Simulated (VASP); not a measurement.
**CaZrF4: single point with PBE**

The system is CaZrF4.

```
Ca Zr F
1.0
     0.00000    3.52770    3.52770
     3.52770    0.00000    3.52770
     3.52770    3.52770    0.00000
Ca Zr F
1 1 4
Direct
  0.50000 0.50000 0.50000
  0.25000 0.25000 0.25000
  0.87487 0.37538 0.87487
  0.37538 0.87487 0.87487
  0.87487 0.87487 0.87487
  0.87487 0.87487 0.37538
```

The cell was generated, and may not be a known phase.

```
Program             : VASP 6.6.1
Task                : single point
Functional          : PBE
Potentials or basis : VASP PAW PBE potentials, release 64 (Ca_sv, Zr_sv, F)
Cutoff              : 520 eV
k mesh              : 4 × 4 × 4
Occupations         : gaussian, width 0.1 eV
Spin                : no spin polarisation
```

* Pressure: -8.9 GPa
* Largest force: 0.147 eV/Å
* Band gap on the k mesh: zero (bands 25 and 26 overlap by 0.02 eV)

Forces on the atoms (eV/Å):
```
Ca   0.000  0.000  0.000
Zr   0.000  0.000  0.000
F   -0.085  0.085 -0.085
F    0.085 -0.085 -0.085
F    0.085  0.085  0.085
F   -0.085 -0.085  0.085
```

Levels at points of the mesh, in eV from the Fermi level:
```csv
k point,band 23,band 24,band 25,band 26,band 27,band 28
"(0.00, 0.00, 0.00)",-1.38,-1.38,-0.48,0.09,0.09,0.09
"(0.50, 0.00, 0.00)",-1.49,-1.49,-0.27,0.37,0.37,0.93
"(0.50, 0.50, 0.00)",-1.59,-1.59,-0.03,-0.03,0.22,0.32
```

Wall time 38 s on 1 thread of Intel Xeon 8481C (shared host), peak memory 0.24 GiB.

Caveat: the k points lie up to 0.39 Å⁻¹ apart.
